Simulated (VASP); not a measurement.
The system is Cu.

```
Cu
1.0
     0.00000    1.78500    1.78500
     1.78500    0.00000    1.78500
     1.78500    1.78500    0.00000
Cu
1
Direct
  0.00000 0.00000 0.00000
```

- Program: VASP 6.6.1
- Task: relaxation of cell and atoms
- Functional: revPBE
- Dispersion: D3(BJ)
- Potentials or basis: VASP PAW PBE potentials, release 64 (Cu)
- Cutoff: 600 eV
- k mesh: 20 × 20 × 20
- Occupations: gaussian, width 0.1 eV
- Spin: no spin polarisation

At the start: pressure -4.9 GPa; volume 11.37 Å³/atom.

How do energy, volume and symmetry change on relaxing?

Over 3 steps the energy falls by 5.4 meV/atom and the volume is 11.04 Å³/atom (-3.0 %); space group Fm-3m (No. 225, to 0.1 Å) before and after.

The path:
| step | energy change (eV) | largest force (eV/Å) | pressure (GPa) | volume (Å³) |
| --- | --- | --- | --- | --- |
| 1 | 0.0000 | 0.0000 | -4.90 | 11.37 |
| 2 | -0.0027 | 0.0000 | 3.84 | 10.81 |
| 3 | -0.0054 | 0.0000 | 0.02 | 11.04 |

Final structure:
```xyz
1
Lattice="0.0000 1.7671 1.7671 1.7671 0.0000 1.7671 1.7671 1.7671 0.0000" Properties=species:S:1:pos:R:3 pbc="T T T"
Cu    0.0000    0.0000    0.0000
```

Caveat: the dispersion term is far too large for a dense solid, which distorts pressure and volume; the PAW data sets were made with another functional, which shifts forces and pressure a little.

Cost: the revPBE+D3(BJ) cell relaxation behind this took 60 s of wall time on one MPI rank of Intel Xeon 8481C. Command: `mpirun -np 1 vasp_std > vasp.out`. The host was shared, so the time is rough.
